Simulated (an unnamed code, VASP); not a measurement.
**In3GaP4: VASP beside the unnamed code**

```
CELL_PARAMETERS angstrom
5.90599 0.00000 0.00000
0.00000 5.90599 0.00000
0.00000 0.00000 5.90599
ATOMIC_POSITIONS crystal
Ga 0.00000 0.00000 0.00000
P 0.23886 0.23886 0.23886
P 0.76114 0.76114 0.23886
P 0.76114 0.23886 0.76114
P 0.23886 0.76114 0.76114
In 0.50000 0.50000 0.00000
In 0.50000 0.00000 0.50000
In 0.00000 0.50000 0.50000
```

Alike in both runs: task single point; functional r2SCAN; k mesh 4 × 4 × 4; no spin polarisation.

```csv
,VASP,unnamed code
version,VASP 6.6.1,unnamed code
potentials or method,"VASP PAW PBE potentials, release 64 (Ga_d, P, In_d)","plane waves, PAW"
plane-wave cutoff (eV),520,500
occupations,"gaussian, width 0.01 eV",fixed
valence electrons in the cell,72,72
```

VASP gave:

| Item | Value |
| --- | --- |
| gap on the k mesh at the Fermi level (eV) | 0.85 |
| pressure (GPa) | -3.8 |
| rms of the force components (eV/Å) | 0.019 |

Question: Estimate the unnamed code's values.

Answer: gap on the k mesh at the Fermi level (eV): 0.86; pressure (GPa): -3.7; rms of the force components (eV/Å): 0.017.

VASP's potentials were made for PBE, not for r2SCAN.

Cost of the runs:

- unnamed code: 11 s of wall time on 2 threads of an Arm Neoverse V1, started by `dft run input.yaml --threads 2 --pin off --max-ram 3686MiB --backend cpu --events-out ev --progress --plain --runs-dir out`.

Each time is that of a single run on a shared host, so it is rough. A run may also have computed things that aren't shown. The unnamed code was a development build.
